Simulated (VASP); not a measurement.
# Zn5Cd3Ge8P16 (P1) in VASP: a series of runs

Zn5Cd3Ge8P16 is run at these levels: PBEsol; tasks: single point.

Everything below comes from runs of VASP 6.6.1. Logs are shortened: lines on timing, memory, paths and dates and some standing lists are left out, and cuts for length are marked.

## (1) The cell of the first run

The typed cell holds 64 atoms: a = 11.068 Å, b = 11.068 Å, c = 10.758 Å, α = 90.00°, β = 90.00°, γ = 90.00°.

## (2) Single point, PBEsol

File INCAR:

```
SYSTEM = Zn5Cd3Ge8P16
PREC = Accurate ; ENCUT = 550
EDIFF = 1E-6 ; ISMEAR = -1
SIGMA = 0.05 ; LREAL = Auto
LASPH = .TRUE. ; NELM = 120
ALGO = Normal ; ISIF = 2
LWAVE = .FALSE. ; LCHARG = .FALSE.
GGA = PS ; NBANDS = 326
ISYM = -1 ; GGA_COMPAT = .FALSE.
```

File KPOINTS:

```
explicit points
1
Reciprocal
  0.25000000   0.25000000   0.25000000 1
```

File POSCAR:

```
Zn5Cd3Ge8P16
1.0
   11.0681460000     -0.0003300000     -0.0001160000
   -0.0003300000     11.0681460000     -0.0001160000
   -0.0001100000     -0.0001100000     10.7576790000
Cd Zn Ge P
6 10 16 32
Direct
    0.0019870000      0.0005450000      0.0030070000
    0.9974450000      0.4985170000      0.0009430000
    0.5013860000      0.0009330000      0.9996950000
    0.4981880000      0.5019730000      0.9981660000
    0.9971720000      0.7524310000      0.2470540000
    0.2473590000      0.0022190000      0.7526250000
    0.9998310000      0.2501250000      0.2507460000
    0.4983940000      0.2496990000      0.2471050000
    0.4978260000      0.7492470000      0.2513880000
    0.2488700000      0.4990130000      0.7505330000
    0.7517200000      0.9986170000      0.7488450000
    0.7493770000      0.5021230000      0.7473600000
    0.2466870000      0.2496420000      0.5017860000
    0.2532530000      0.7526700000      0.5013930000
    0.7497620000      0.2506030000      0.4984440000
    0.7505790000      0.7490650000      0.5017110000
    0.9989140000      0.9978430000      0.5025050000
    0.0016240000      0.4983640000      0.5000910000
    0.4986610000      0.0001510000      0.5016740000
    0.4996000000      0.5023920000      0.5010830000
    0.2499610000      0.0014210000      0.2509080000
    0.2511410000      0.4963130000      0.2497320000
    0.7538160000      0.0020480000      0.2500230000
    0.7502780000      0.5008230000      0.2507090000
    0.2518320000      0.2490950000      0.9995660000
    0.2514490000      0.7486190000      0.9989180000
    0.7525640000      0.2450890000      0.9987700000
    0.7477870000      0.7500330000      0.9997120000
    0.9973050000      0.2509320000      0.7511200000
    0.0018200000      0.7508990000      0.7495830000
    0.4992170000      0.2501450000      0.7506990000
    0.4998230000      0.7524510000      0.7490070000
    0.1307690000      0.1247310000      0.1233390000
    0.1296630000      0.6261670000      0.1262820000
    0.6304880000      0.1244580000      0.1251130000
    0.6297280000      0.6270550000      0.1265990000
    0.1194720000      0.1238380000      0.6240280000
    0.1158090000      0.6268610000      0.6257840000
    0.6179780000      0.1230550000      0.6264650000
    0.6191390000      0.6266430000      0.6269450000
    0.3675160000      0.3751960000      0.1283170000
    0.3666650000      0.8762120000      0.1256620000
    0.8704320000      0.3784680000      0.1272240000
    0.8666960000      0.8759190000      0.1219110000
    0.3799670000      0.1156780000      0.3706160000
    0.3738790000      0.6209490000      0.3751470000
    0.8776810000      0.1192040000      0.3742320000
    0.8731040000      0.6180380000      0.3712180000
    0.1249070000      0.3806040000      0.3771630000
    0.1246900000      0.8835970000      0.3774720000
    0.6232410000      0.3837790000      0.3779830000
    0.6278290000      0.8830240000      0.3759970000
    0.1248910000      0.3684070000      0.8753240000
    0.1266820000      0.8695940000      0.8743390000
    0.6249520000      0.3696710000      0.8743650000
    0.6254880000      0.8671160000      0.8737010000
    0.3813960000      0.3751670000      0.6242240000
    0.3810620000      0.8771710000      0.6234030000
    0.8815940000      0.3755470000      0.6243200000
    0.8851020000      0.8757990000      0.6257200000
    0.3749220000      0.1313620000      0.8781260000
    0.3745630000      0.6302090000      0.8736840000
    0.8713670000      0.1295760000      0.8717780000
    0.8787430000      0.6277730000      0.8741260000
```

Potentials or basis: VASP PAW PBE potentials, release 64 (Cd, Zn, Ge_d, P).

Launch:

```
> cat potpaw_PBE.64/Cd/POTCAR potpaw_PBE.64/Zn/POTCAR potpaw_PBE.64/Ge_d/POTCAR potpaw_PBE.64/P/POTCAR > POTCAR
> mpirun -np 1 vasp_std > vasp.out
```

OUTCAR:

```text
SYSTEM = Zn5Cd3Ge8P16
   PREC = Accurate
   ENCUT = 550
   EDIFF = 1E-6
   ISMEAR = -1
   LREAL = Auto
   LASPH = .TRUE.
   NELM = 120
   ISIF = 2
   GGA = PS
   ISYM = -1

 ion  position               nearest neighbor table
   1  0.002  0.001  0.003-  33 2.37  44 2.40  54 2.43  63 2.47
   2  0.997  0.499  0.001-  43 2.36  64 2.37  53 2.43  34 2.44
   3  0.501  0.001  1.000-  35 2.39  61 2.40  56 2.43  42 2.44
   4  0.498  0.502  0.998-  62 2.38  55 2.43  36 2.44  41 2.45
   5  0.997  0.752  0.247-  44 2.40  34 2.41  48 2.43  50 2.46
   6  0.247  0.002  0.753-  54 2.38  37 2.39  61 2.42  58 2.46
[... 56 lines left out ...]
  63  0.871  0.130  0.872-  27 2.29  29 2.33  11 2.37   1 2.47
  64  0.879  0.628  0.874-  30 2.35   2 2.37  28 2.40  12 2.42

IMPORTANT INFORMATION: All symmetrisations will be switched off!
NOSYMM: (Re-)initialisation of all symmetry stuff for point group C_1.

----------------------------------------------------------------------------------------

                                     Primitive cell

  volume of cell :    1317.8572

  direct lattice vectors                    reciprocal lattice vectors
    11.068146000 -0.000330000 -0.000116000     0.090349368  0.000002694  0.000000924
    -0.000330000 11.068146000 -0.000116000     0.000002694  0.090349368  0.000000924
    -0.000110000 -0.000110000 10.757679000     0.000000974  0.000000974  0.092956854

  length of vectors
    11.068146006 11.068146006 10.757679001     0.090349368  0.090349368  0.092956854

  position of ions in fractional coordinates (direct lattice)
     0.001987000  0.000545000  0.003007000
     0.997445000  0.498517000  0.000943000
     0.501386000  0.000933000  0.999695000
     0.498188000  0.501973000  0.998166000
     0.997172000  0.752431000  0.247054000
     0.247359000  0.002219000  0.752625000
[... 56 lines left out ...]
     0.871367000  0.129576000  0.871778000
     0.878743000  0.627773000  0.874126000

  ion indices of the primitive-cell ions
   primitive index   ion index
                 1           1
                 2           2
                 3           3
                 4           4
                 5           5
                 6           6
[... 56 lines left out ...]
                63          63
                64          64

----------------------------------------------------------------------------------------

 KPOINTS: explicit points

Read explicit list of k-points.

 Found      1 k-points:

 Following reciprocal coordinates:
            Coordinates               Weight
  0.250000  0.250000  0.250000      1.000000
   k-points           NKPTS =      1   k-points in BZ     NKDIM =      1   number of bands    NBANDS=    326
   number of dos      NEDOS =    301   number of ions     NIONS =     64
   total plane-waves  NPLWV = 680400
   dimension x,y,z NGX =    90 NGY =   90 NGZ =   84
   dimension x,y,z NGXF=   180 NGYF=  180 NGZF=  168
   ions per type =               6  10  16  32
   NGX,Y,Z   is equivalent  to a cutoff of  13.52, 13.52, 12.98 a.u.
   NGXF,Y,Z  is equivalent  to a cutoff of  27.04, 27.04, 25.96 a.u.
 SYSTEM =  Zn5Cd3Ge8P16
   PREC   = accura    normal or accurate (medium, high low for compatibility)
   ISTART =      0    job   : 0-new  1-cont  2-samecut
   ICHARG =      2    charge: 1-file 2-atom 10-const
   ISPIN  =      1    spin polarized calculation?
   LNONCOLLINEAR =      F non collinear calculations
   LSORBIT =      F    spin-orbit coupling
   LASPH  =      T    aspherical Exc in radial PAW
   ENCUT  =  550.0 eV  40.42 Ry    6.36 a.u.  21.16 21.16 20.57*2*pi/ulx,y,z
   NELM   =    120;   NELMIN=  2; NELMDL= -5     # of ELM steps
   EDIFF  = 0.1E-05   stopping-criterion for ELM
   LREAL  =      T    real-space projection
   EDIFFG = 0.1E-04   stopping-criterion for IOM
   NSW    =      0    number of steps for IOM
   IBRION =     -1    ionic relax: 0-MD 1-quasi-New 2-CG
   NFREE  =      0    steps in history (QN), initial steepest desc. (CG)
   ISIF   =      2    stress and relaxation
[... 2 lines left out ...]
   TEBEG  =    0.0;   TEEND  =   0.0 temperature during run
   PSTRESS=    0.0 pullay stress
   NELECT =     576.0000    total number of electrons
   NUPDOWN=      -1.0000    fix difference up-down
   EMIN   =  10.00;   EMAX   =-10.00  energy-range for DOS
   EFERMI =   0.00;   METHOD = LEGACY
   ISMEAR =    -1;   SIGMA  =   0.05  broadening in eV -4-tet -1-fermi 0-gaus
   EFERMI_NEDOS =   21; number of points for ismear=-14 and -15
   IALGO  =     38    algorithm
   IMIX   =      4    mixing-type and parameters
     AMIX     =   0.40;   BMIX     =  1.00
     AMIX_MAG =   1.60;   BMIX_MAG =  1.00
  volume/ion in A,a.u.               =      20.59       138.96
  Fermi-wavevector in a.u.,A,eV,Ry     =   1.242395  2.347785 21.001195  1.543544
  Thomas-Fermi vector in A             =   2.376751
   LORBIT       =      0    0 simple, 1 ext, 2 COOP (PROOUT), +10 PAW based schemes
   GGA     = PS    functional components
   LHFCALC =     F    Hartree Fock is set to
   AEXX    =    0.0000 exact exchange contribution
   IVDW    =     0    specifies the selected vdW correction
   LEPSILON=     F    determine dielectric tensor
   LRPA    =     F    only Hartree local field effects (RPA)
 non-spin polarized calculation
  energy-cutoff  :      550.00
  volume of cell :     1317.86
 maximum number of plane-waves:     38583
 NGX is ok and might be reduce to    84
   NGX = 43   NGY = 43   NGZ = 41

 number of electron     576.0000046 magnetization

 Free energy of the ion-electron system (eV)
  ---------------------------------------------------
  ext. energy  EPLUGINS =         0.00000000
  ---------------------------------------------------
  free energy    TOTEN  =      -294.43713268 eV

  energy without entropy =     -294.43713142  energy(sigma->0) =     -294.43713205

 E-fermi :   4.6978     XC(G=0): -10.0164

 val. band max:        3.9556384120   @ k =   0.2500   0.2500   0.2500
 cond. band min:       5.4365684119   @ k =   0.2500   0.2500   0.2500
 fundamental gap:      1.4809299999
 Fermi energy:         4.6977955146

 k-point     1 :       0.2500    0.2500    0.2500
  band No.  band energies     occupation
      1     -20.6633      2.00000
      2     -20.6567      2.00000
      3     -20.6541      2.00000
      4     -20.6528      2.00000
      5     -20.6522      2.00000
      6     -20.6479      2.00000
[... 292 lines left out ...]
    299       6.1190      0.00000
    300       6.1243      0.00000
 [bands above 300 left out]

------------------------ aborting loop because EDIFF is reached ----------------------------------------

  FORCE on cell =-STRESS in cart. coord.  units (eV):
  Direction    XX          YY          ZZ          XY          YZ          ZX
  --------------------------------------------------------------------------------------
  -------------------------------------------------------------------------------------
  Total        5.7349181      5.5190027      7.1181295     -5.5587320     -6.1797026     -6.5137927
  in kB        6.9721941      6.7096961      8.6538254     -6.7579968     -7.5129383     -7.9191063
  external PRESSURE =       7.4452385 kB  Pullay stress =       0.0000000 kB

 VOLUME and BASIS-vectors are now :
 -----------------------------------------------------------------------------
  energy-cutoff  :      550.00
  volume of cell :     1317.86
      direct lattice vectors                 reciprocal lattice vectors
    11.068146000 -0.000330000 -0.000116000     0.090349368  0.000002694  0.000000924
    -0.000330000 11.068146000 -0.000116000     0.000002694  0.090349368  0.000000924
    -0.000110000 -0.000110000 10.757679000     0.000000974  0.000000974  0.092956854

 POSITION                                       TOTAL-FORCE (eV/Angst)
 -----------------------------------------------------------------------------------
      0.02199      0.00603      0.03235        -0.315813     -0.020312     -0.487324
     11.03970      5.51733      0.00997         0.650495      0.121172      0.048787
      5.54930      0.01005     10.75434         0.006143     -0.350513      0.112876
      5.51374      5.55564     10.73783         0.220197     -0.236920      0.359888
     11.03657      8.32766      2.65752         0.230670      0.142150      0.412726
      2.73772      0.02440      8.09647         0.456075     -0.004080     -0.196405
[... 56 lines left out ...]
      9.64428      1.43378      9.37819        -0.107944     -0.015706     -0.545794
      9.72575      6.94790      9.40339        -1.353231      0.963488     -0.821318
 -----------------------------------------------------------------------------------
    total drift:                                0.000293      0.007824     -0.010885

  FREE ENERGIE OF THE ION-ELECTRON SYSTEM (eV)
  ---------------------------------------------------
  free  energy   TOTEN  =      -294.4371326849 eV

  energy  without entropy=     -294.4371314187  energy(sigma->0) =     -294.43713205
```

Wall time 21 min (1 thread of Intel Xeon Platinum 8488C (Sapphire Rapids), shared host); peak memory 1.4 GiB.

Results:

| Quantity | Value |
| --- | --- |
| Free energy | -294.4371 eV |
| Pressure | 0.7 GPa |
| Largest force | 1.865 eV/Å |
| Band gap on the k mesh | 1.48 eV |

Forces on the atoms (eV/Å):
```
Cd  -0.316 -0.020 -0.487
Cd   0.650  0.121  0.049
Cd   0.006 -0.351  0.113
Cd   0.220 -0.237  0.360
Cd   0.231  0.142  0.413
Cd   0.456 -0.004 -0.196
Zn   0.114  0.090 -0.011
Zn   0.276  0.121  0.258
Zn   0.146  0.275  0.061
Zn  -0.026  0.064 -0.136
Zn  -0.191 -0.104 -0.079
Zn   0.078 -0.129  0.158
Zn   0.365 -0.085 -0.190
Zn  -0.295 -0.137 -0.028
Zn  -0.042 -0.071  0.109
Zn   0.031  0.091 -0.095
Ge   0.396  0.596 -0.320
Ge  -0.322  0.477 -0.107
Ge   0.570 -0.023 -0.357
Ge   0.003  0.180  0.041
Ge  -0.133 -0.046  0.010
Ge  -0.408  0.752  0.343
Ge  -0.388 -0.053  0.043
Ge  -0.415 -0.069 -0.012
Ge  -0.232  0.327  0.231
Ge  -0.168  0.106  0.200
Ge  -0.322  0.889  0.320
Ge   0.399 -0.335 -0.174
Ge   0.408 -0.097 -0.273
Ge  -0.082  0.021  0.360
Ge   0.166  0.113  0.012
Ge  -0.080 -0.157 -0.033
P    0.547  1.042  1.029
P    1.402 -0.355 -0.193
P    0.603  0.846  0.774
P    0.274  0.475  0.591
P   -0.796  0.967 -0.561
P    0.971 -0.263 -0.274
P    0.485  0.144 -0.081
P    0.364 -0.068 -0.164
P    0.025 -0.920  0.074
P   -0.140 -0.889  0.537
P   -0.806 -1.557  0.636
P   -1.174  0.004 -0.004
P   -0.487  0.901  0.375
P   -0.072  0.141  0.006
P   -0.108  0.452  0.225
P   -0.314 -0.264  1.273
P    0.118 -0.604 -0.269
P    0.675 -0.096  0.383
P    0.089 -0.745 -0.410
P   -0.161 -0.589 -0.011
P    0.668 -0.422 -0.627
P   -0.278 -1.467  0.287
P    0.878 -0.537 -0.541
P    0.619 -0.039 -0.675
P   -0.625 -0.060  0.034
P    0.054 -0.777 -0.276
P   -0.662 -0.039 -0.019
P   -1.085 -0.311  0.101
P    0.119  1.072 -0.438
P   -0.814  0.562 -0.997
P   -0.108 -0.016 -0.546
P   -1.353  0.963 -0.821
```

Caveat: the PAW data sets were made with another functional, which shifts forces and pressure a little; a shifted mesh leaves out Γ, where band edges can lie. A k mesh can miss the band edges.

## (3) Single point, PBEsol

File INCAR:

```
ALGO = Normal
EDIFF = 1E-6
ENCUT = 550
GGA = PS
GGA_COMPAT = False
ISIF = 2
ISMEAR = -1
ISYM = -1
LASPH = True
LCHARG = False
LREAL = Auto
LWAVE = False
NBANDS = 326
NELM = 120
PREC = Accurate
SIGMA = 0.05
```

KPOINTS is that of step 2.

File POSCAR:

```
Zn5Cd3Ge8P16
1.0
   11.0552040036     -0.0003295465     -0.0001163155
   -0.0003296141     11.0529369528     -0.0001163151
   -0.0001098651     -0.0001098422     10.7875374475
Cd Zn Ge P
6 10 16 32
Direct
    0.0005160000      0.0054290000      0.0014200000
    0.9981460000      0.4999050000      0.9998670000
    0.5019920000      0.9988240000      0.0030920000
    0.5001930000      0.5018800000      0.0012190000
    0.0009570000      0.7514310000      0.2543070000
    0.2502260000      0.9992370000      0.7478790000
    0.9996580000      0.2496020000      0.2550480000
    0.4996830000      0.2492780000      0.2553260000
    0.4995680000      0.7499730000      0.2554950000
    0.2492170000      0.4989920000      0.7453520000
    0.7497940000      0.9988310000      0.7458300000
    0.7496040000      0.4989040000      0.7450520000
    0.2496120000      0.2521030000      0.4992220000
    0.2497620000      0.7468880000      0.5004380000
    0.7489790000      0.2493620000      0.5001410000
    0.7477550000      0.7508840000      0.5013580000
    0.9989230000      0.0029320000      0.5002620000
    0.9996620000      0.4989290000      0.5005570000
    0.5025950000      0.0003930000      0.4992730000
    0.5007030000      0.5002640000      0.4997610000
    0.2533380000      0.0034890000      0.2544090000
    0.2534730000      0.4979240000      0.2539650000
    0.7476620000      0.0030090000      0.2518380000
    0.7479450000      0.4980800000      0.2535610000
    0.2513420000      0.2540190000      0.0012070000
    0.2532520000      0.7474550000      0.9994400000
    0.7504970000      0.2511400000      0.9994290000
    0.7480650000      0.7505060000      0.9975930000
    0.9973000000      0.2532130000      0.7466010000
    0.9975400000      0.7478740000      0.7467900000
    0.5023760000      0.2535310000      0.7472370000
    0.5023050000      0.7480510000      0.7444960000
    0.1340250000      0.1324770000      0.1326140000
    0.1398650000      0.6223860000      0.1264980000
    0.6308690000      0.1332690000      0.1317070000
    0.6320690000      0.6315650000      0.1327810000
    0.1158100000      0.1320740000      0.6189800000
    0.1212040000      0.6234830000      0.6233340000
    0.6226370000      0.1243370000      0.6245270000
    0.6238100000      0.6225650000      0.6230820000
    0.3705580000      0.3691680000      0.1331930000
    0.3676250000      0.8690880000      0.1326290000
    0.8677490000      0.3690990000      0.1324350000
    0.8604700000      0.8766780000      0.1245980000
    0.3771590000      0.1241810000      0.3788300000
    0.3755500000      0.6218250000      0.3770090000
    0.8739730000      0.1224360000      0.3756710000
    0.8682390000      0.6164510000      0.3823720000
    0.1241090000      0.3778260000      0.3755090000
    0.1319280000      0.8854640000      0.3838560000
    0.6225860000      0.3756480000      0.3764160000
    0.6249470000      0.8783560000      0.3751330000
    0.1291310000      0.3684950000      0.8678860000
    0.1222720000      0.8598610000      0.8762700000
    0.6312690000      0.3705580000      0.8688780000
    0.6283180000      0.8674640000      0.8664360000
    0.3776740000      0.3758880000      0.6227270000
    0.3836180000      0.8682520000      0.6161480000
    0.8757650000      0.3760070000      0.6225590000
    0.8775220000      0.8754150000      0.6224620000
    0.3769780000      0.1392110000      0.8750280000
    0.3704650000      0.6309770000      0.8648380000
    0.8685620000      0.1323000000      0.8664860000
    0.8666460000      0.6297720000      0.8671510000
```

Potentials or basis: VASP PAW PBE potentials, release 64 (Cd, Zn, Ge_d, P).

Launch:

```
> cat potpaw_PBE.64/Cd/POTCAR potpaw_PBE.64/Zn/POTCAR potpaw_PBE.64/Ge_d/POTCAR potpaw_PBE.64/P/POTCAR > POTCAR
> mpirun -np 1 vasp_std > vasp.out
```

Run time: 20 min. Hardware: 1 thread of Intel Xeon Platinum 8488C (Sapphire Rapids), shared host; peak memory 1.4 GiB.

It converged, with:

| Quantity | Value |
| --- | --- |
| Free energy | -296.2082 eV |
| Pressure | 0.1 GPa |
| Largest force | 0.052 eV/Å |
| Band gap on the k mesh | 1.43 eV |

Forces on the atoms (eV/Å):
```
Cd  -0.003  0.003  0.004
Cd  -0.001 -0.004 -0.003
Cd   0.001 -0.003 -0.001
Cd   0.000 -0.001  0.002
Cd  -0.002 -0.004  0.004
Cd   0.002  0.001 -0.004
Zn   0.000 -0.001  0.001
Zn   0.002 -0.001  0.002
Zn  -0.002 -0.001  0.005
Zn  -0.001 -0.001 -0.002
Zn  -0.001 -0.002 -0.003
Zn   0.000 -0.003 -0.003
Zn   0.002  0.003  0.000
Zn  -0.006 -0.006 -0.001
Zn  -0.002  0.001 -0.001
Zn   0.000  0.003  0.003
Ge   0.001  0.004  0.000
Ge  -0.002  0.000 -0.001
Ge  -0.002  0.000  0.000
Ge   0.000  0.001  0.001
Ge   0.003  0.000  0.000
Ge   0.003 -0.003 -0.004
Ge   0.001 -0.002 -0.001
Ge   0.002  0.000 -0.001
Ge   0.000  0.002 -0.002
Ge  -0.003 -0.001 -0.002
Ge  -0.002  0.000 -0.003
Ge   0.000  0.002  0.003
Ge   0.002 -0.002 -0.003
Ge   0.003 -0.001  0.002
Ge   0.001  0.000  0.002
Ge   0.002 -0.001  0.001
P    0.035  0.015  0.010
P    0.045  0.004  0.000
P    0.042  0.008  0.007
P    0.042  0.008  0.014
P   -0.036  0.005 -0.011
P   -0.025  0.002 -0.002
P   -0.028  0.000  0.000
P   -0.027  0.001  0.001
P   -0.038 -0.009  0.010
P   -0.040 -0.015  0.015
P   -0.041 -0.013  0.014
P   -0.049  0.000  0.004
P   -0.001 -0.028  0.001
P   -0.001 -0.025  0.001
P   -0.004 -0.025  0.000
P   -0.009 -0.041  0.010
P    0.000  0.028  0.000
P    0.009  0.042  0.014
P   -0.003  0.029  0.000
P    0.000  0.025  0.003
P    0.011 -0.037 -0.011
P    0.003 -0.049 -0.005
P    0.009 -0.034 -0.010
P    0.010 -0.034 -0.010
P    0.028  0.002 -0.001
P    0.042 -0.009 -0.012
P    0.030  0.000  0.000
P    0.028  0.001 -0.001
P    0.003  0.052 -0.004
P   -0.013  0.038 -0.011
P   -0.013  0.039 -0.011
P   -0.009  0.040 -0.011
```

Stress tensor (GPa, compression positive):
```
 0.10 -0.62 -0.61
-0.62  0.10 -0.62
-0.61 -0.62  0.10
```

Levels at points of the mesh, in eV from the valence-band top:
```
           k point  band 286  band 287  band 288  band 289  band 290  band 291
(0.25, 0.25, 0.25)     -0.30     -0.10      0.00      1.43      1.61      1.66
```

Caveat: the PAW data sets were made with another functional, which shifts forces and pressure a little; a shifted mesh leaves out Γ, where band edges can lie. A k mesh can miss the band edges.
